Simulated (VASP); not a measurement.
**Co: single point with RPBE**

Crystal: Co.

```
CELL_PARAMETERS angstrom
3.83283 0.00000 0.00000
-1.91642 3.31933 0.00000
0.00000 0.00000 2.35047
ATOMIC_POSITIONS crystal
Co 0.00000 0.00000 0.00000
Co 0.33333 0.66667 0.50000
Co 0.66667 0.33333 0.50000
```

This cell differs from its parent crystal: volume scaled by 0.92.

```yaml
Program: VASP 6.6.1
Task: single point
Functional: RPBE
Potentials_or_basis: VASP PAW PBE potentials, release 64 (Co)
Cutoff: 520 eV
k_mesh: 12 × 12 × 17
Occupations: fermi-dirac, width 0.1 eV
Spin: no spin polarisation
Dipole_correction: no
Further_INCAR_settings: ALGO = Normal; EDIFF = 1e-06; NBANDS = 20
```

- Pressure: 21.3 GPa

Stress tensor (GPa, compression positive):
```
21.71  0.00  0.00
 0.00 21.71  0.00
 0.00  0.00 20.59
```

Levels at points of the mesh, in eV from the Fermi level:
```
           k point  band 11  band 12  band 13  band 14  band 15  band 16  band 17  band 18
(0.00, 0.00, 0.00)    -1.05    -1.05    -1.01    -1.01     0.48     0.48     7.34     7.34
(0.50, 0.00, 0.00)    -0.90    -0.18     0.06     0.08     0.11     0.23     0.29     0.50
```

It took 44 s on 1 thread of Intel(R) Xeon(R) 6975P-C (Granite Rapids), on a shared host, peak memory 0.2 GiB.

Caveat: the PAW data sets were made with another functional, which shifts forces and pressure a little; the run has no spin polarisation. Spin polarisation is off, so any magnetic state and its effect on volume and gap are missing.
